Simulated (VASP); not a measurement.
# TiCo: single point with PBEsol

Crystal: TiCo.

```xyz
2
Lattice="2.9861 0.0000 0.0000 0.0000 2.9861 0.0000 0.0000 0.0000 2.9861" Properties=species:S:1:pos:R:3 pbc="T T T"
Ti    0.0000    0.0000   -0.1000
Co    1.4931    1.4931    1.4931
```

This cell differs from its parent crystal: all Ti atoms moved -0.100 Å, as atom 1 along Cartesian [0 0 1].

```json
{
  "Program": "VASP 6.6.1",
  "Task": "single point",
  "Functional": "PBEsol",
  "Potentials or basis": "VASP PAW PBE potentials, release 64 (Ti_sv, Co)",
  "Cutoff": "520 eV",
  "k mesh": "16 × 16 × 16",
  "Occupations": "gaussian, width 0.15 eV",
  "Spin": "collinear spin, ferromagnetic start",
  "Starting moments": "[0.0, 0.4] μB",
  "Dipole correction": "no",
  "Further INCAR settings": "ALGO = Normal; EDIFF = 1e-06; NBANDS = 22"
}
```

| Item | Value |
| --- | --- |
| Pressure | -9.4 GPa |
| Largest force | 0.380 eV/Å |
| Net moment | 0.00 μB per cell |
| Valence electrons inside the program's atomic spheres | Ti 10.29; Co 8.31 |

Forces in eV/Å, atoms in the order of the input:
```
Ti   0.000  0.000  0.380
Co   0.000  0.000 -0.380
```

Stress tensor (GPa, compression positive):
```
-9.30  0.00  0.00
 0.00 -9.30  0.00
 0.00  0.00 -9.64
```

Levels at points of the mesh, in eV from the Fermi level:
Spin up:
```tsv
k point	band 6	band 7	band 8	band 9	band 10	band 11	band 12	band 13	band 14	band 15
(0.00, 0.00, 0.00)	-3.76	-3.72	-1.45	-1.41	-1.41	0.73	0.80	2.72	2.72	2.75
(0.50, 0.00, 0.00)	-3.76	-2.36	-1.63	-1.53	-1.04	-0.63	0.10	0.70	0.72	2.25
(0.00, 0.00, 0.50)	-3.75	-2.40	-1.50	-1.50	-1.03	-0.70	0.10	0.66	0.66	2.25
(0.50, 0.50, 0.00)	-3.71	-2.34	-2.34	-0.59	-0.17	0.65	0.65	1.20	2.55	2.55
(0.00, 0.50, 0.50)	-3.73	-2.38	-2.37	-0.59	-0.17	0.57	0.70	1.34	2.59	2.60
(0.50, 0.50, 0.50)	-2.40	-2.39	-2.07	-2.06	-2.06	-0.56	-0.55	3.14	3.14	7.02
```
Spin down:
```csv
k point,band 7,band 8,band 9,band 10,band 11,band 12,band 13,band 14
"(0.00, 0.00, 0.00)",-3.72,-1.45,-1.41,-1.41,0.72,0.80,2.72,2.72
"(0.50, 0.00, 0.00)",-2.36,-1.63,-1.53,-1.05,-0.63,0.10,0.70,0.72
"(0.00, 0.00, 0.50)",-2.40,-1.50,-1.50,-1.04,-0.70,0.10,0.66,0.66
"(0.50, 0.50, 0.00)",-2.34,-2.34,-0.59,-0.17,0.65,0.65,1.20,2.55
"(0.00, 0.50, 0.50)",-2.38,-2.38,-0.59,-0.17,0.57,0.70,1.34,2.59
"(0.50, 0.50, 0.50)",-2.39,-2.07,-2.06,-2.06,-0.56,-0.56,3.14,3.14
```

Wall time 6.9 min on 1 thread of Intel(R) Xeon(R) Processor (Emerald Rapids), on a shared host, peak memory 0.45 GiB.

Caveat: the cell differs from its parent crystal (all Ti atoms moved -0.100 Å, as atom 1 along Cartesian [0 0 1]); the cell stands under tension; the PAW data sets were made with another functional, which shifts forces and pressure a little.
